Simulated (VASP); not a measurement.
Write the native input for VASP 6.6.1 that does the following.

```yaml
Task: single point
Functional: LDA
Potentials_or_basis: VASP PAW LDA potentials, release 64 (Pd, S, Te)
Cutoff: 520 eV
k_mesh: 6 × 6 × 1
Occupations: fermi-dirac, width 0.02 eV
Spin: no spin polarisation
Dipole_correction: yes
Further_INCAR_settings: ALGO = Normal; EDIFF = 1e-07; NBANDS = 18
```

The structure of TePdS lies in POSCAR:

```
TePdS
1.0
    3.8761120423      0.0000000000      0.0000000000
   -1.9380560211      3.3568114965      0.0000000000
    0.0000000000      0.0000000000     30.6553102384
Pd S Te
1 1 1
Direct
    0.3333333333      0.6666666667      0.2952273309
    0.6666666667      0.3333333333      0.3329496225
    0.6666666667      0.3333333333      0.2525839911
```

These files were run (other wordings do the same):

INCAR

```
SYSTEM = TePdS
PREC     = Accurate       ! precision mode
ENCUT    = 520            ! plane-wave cutoff, eV
EDIFF    = 1E-7           ! SCF threshold, eV
ISMEAR   = -1             ! smearing method
SIGMA    = 0.02           ! smearing width, eV
LREAL    = .False.        ! projectors in reciprocal space
LASPH    = .True.         ! aspherical terms in the spheres
NELM     = 60             ! most SCF steps
ALGO     = Normal         ! electronic algorithm
ISIF     = 2              ! what is computed and relaxed
LWAVE    = .False.        ! write WAVECAR
LCHARG   = .True.         ! write CHGCAR
LDIPOL   = .True.       
IDIPOL   = 3            
DIPOL    = 0.5 0.5 0.294
LELF     = .True.         ! ELF
LVHAR    = .True.       
LVACPOTAV= .True.       
NBANDS   = 18             ! bands
```

KPOINTS

```
Automatic mesh
0
Gamma
  6 6 1
  0 0 0
```

Potentials or basis: VASP PAW LDA potentials, release 64 (Pd, S, Te).

Launch:

```console
$ cat potpaw_LDA.64/Pd/POTCAR potpaw_LDA.64/S/POTCAR potpaw_LDA.64/Te/POTCAR > POTCAR
$ mpirun -np 1 vasp_std > vasp.out
```

Results of the run:

```yaml
Largest_force: 0.006 eV/Å
Band_gap_on_the_k_mesh: 0.22 eV (least direct gap 0.75 eV)
```

Caveat: spin-orbit coupling is left out, which moves the levels of the heavy elements.

It took 67 s on 1 thread of AMD EPYC 9R45 96-Core Processor (Zen 5) (shared host), peak memory 0.38 GiB.
